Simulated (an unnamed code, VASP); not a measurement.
**One calculation of HfNb3F, two programs**

```
Hf Nb F
1.0
     4.41156    0.00000    0.00000
    -2.20578    3.82053    0.00000
     0.00000    0.00000    4.83239
Hf Nb F
1 3 1
Cartesian
  0.0000 2.5470 0.0000
  1.0435 1.9445 2.4162
  0.0000 3.7520 2.4162
  -1.0435 1.9445 2.4162
  2.2058 1.2735 2.4162
```

Alike in both runs: task relaxation of cell and atoms; functional PBE; k mesh 6 × 6 × 4; occupations gaussian, width 0.1 eV; no spin polarisation.

```csv
,VASP,unnamed code
version,VASP 6.6.1,unnamed code
potentials or method,"VASP PAW PBE potentials, release 64 (Hf_pv, Nb_sv, F)","scalar-relativistic, plane waves, PAW"
plane-wave cutoff (eV),600,420
valence electrons in the cell,56,72
```

|  | VASP | unnamed code | unnamed code less VASP |
| --- | --- | --- | --- |
| gap on the k mesh at the Fermi level, each at its own relaxed structure (eV) | none | none | - |
| relaxed volume (Å³/atom) | 24.27 | 34.51 | +10.242 |
| relaxed length of the cell vector where the two differ most in proportion (Å) | 5.298 | 6.541 | +1.2430 |

A gap of «none» marks a metal or a gap that the smearing closes. One of these differences is far larger than is usual between the two programs; its cause wasn't traced. VASP's potentials hold 56 valence electrons a cell and the unnamed code's 72, so a difference there can come from the potentials and not from the codes.

Neither program's run includes spin-orbit coupling. Noted on VASP's run: the volume moved by over 15 %.

Cost of the runs:

|  | VASP | unnamed code |
| --- | --- | --- |
| wall time | not given | 254 s |
| run on | 1 core | 1 thread |
| processor | Intel Xeon Platinum 8488C (Sapphire Rapids) | Intel Xeon Platinum 8259CL (Skylake/Cascade Lake) |
| launch command | `mpirun -np 1 vasp_std > vasp.out` | `dft run input.yaml --threads 1 --pin off --max-ram 2560MiB --backend cpu --events-out ev --progress --plain --runs-dir out` |

Each time is that of a single run on a host shared with other jobs, which can slow it. The unnamed code's time covers its whole relaxation, of 25 steps. The unnamed code was a development build.
